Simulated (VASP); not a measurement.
The system is InSb2.

```
In Sb
1.0
     2.99232    1.72761    6.03147
    -2.99232    1.72761    6.03147
     0.00000   -3.45523    6.03147
In Sb
2 4
Direct
  0.13076 0.13076 0.13076
  0.86924 0.86924 0.86924
  0.50000 0.50000 0.00000
  0.00000 0.50000 0.50000
  0.50000 0.00000 0.50000
  0.50000 0.50000 0.50000
```

The cell was generated, and may not be a known phase.

* Program: VASP 6.6.1
* Task: relaxation of cell and atoms
* Functional: PBE
* Potentials or basis: VASP PAW PBE potentials, release 64 (In_d, Sb)
* Cutoff: 600 eV
* k mesh: 6 × 6 × 6
* Occupations: gaussian, width 0.1 eV
* Spin: no spin polarisation

At the start: pressure 0.6 GPa; volume 31.18 Å³/atom.

Task: Where does the relaxation end?

Result: Over 13 steps the energy falls by 103.6 meV/atom and the volume is 30.91 Å³/atom (-0.9 %); space group R-3m (No. 166, to 0.1 Å) before and after.

Step by step:
| step | energy change (eV) | largest force (eV/Å) | pressure (GPa) | volume (Å³) |
| --- | --- | --- | --- | --- |
| 1 | 0.0000 | 0.0946 | 0.58 | 187.08 |
| 2 | -0.3495 | 0.0690 | -0.71 | 189.82 |
| 3 | -0.5191 | 0.0390 | -1.30 | 191.80 |
| 4 | -0.5158 | 0.0506 | -1.66 | 194.00 |
| 5 | -0.5782 | 0.0414 | -1.51 | 193.05 |
| 6 | -0.6125 | 0.0622 | 0.56 | 182.61 |
| 7 | -0.6189 | 0.0558 | -0.06 | 185.46 |
| 8 | -0.6189 | 0.0556 | -0.10 | 185.61 |
| 9 | -0.6199 | 0.0519 | -0.05 | 185.34 |
| 10 | -0.6203 | 0.0487 | 0.01 | 185.07 |
| 11 | -0.6203 | 0.0482 | 0.02 | 185.03 |
| 12 | -0.6208 | 0.0426 | 0.00 | 185.13 |
| 13 | -0.6218 | 0.0355 | -0.08 | 185.43 |

Final structure:
```yaml
crystal:
  lattice:
    - [3.19678, 1.84566, 5.23807]
    - [-3.19678, 1.84566, 5.23807]
    - [0.00000, -3.69132, 5.23807]
  atoms:
    - { symbol: In, position: [0.12827, 0.12827, 0.12827] }
    - { symbol: In, position: [0.87173, 0.87173, 0.87173] }
    - { symbol: Sb, position: [0.50000, 0.50000, 0.00000] }
    - { symbol: Sb, position: [0.00000, 0.50000, 0.50000] }
    - { symbol: Sb, position: [0.50000, 0.00000, 0.50000] }
    - { symbol: Sb, position: [0.50000, 0.50000, 0.50000] }
```

Time and hardware: the PBE cell relaxation behind this (6 atoms in its input) took 62 min on one MPI rank of Intel Xeon 8259CL. Command: `mpirun -np 1 vasp_std > vasp.out`. The host was shared, so the time is rough.
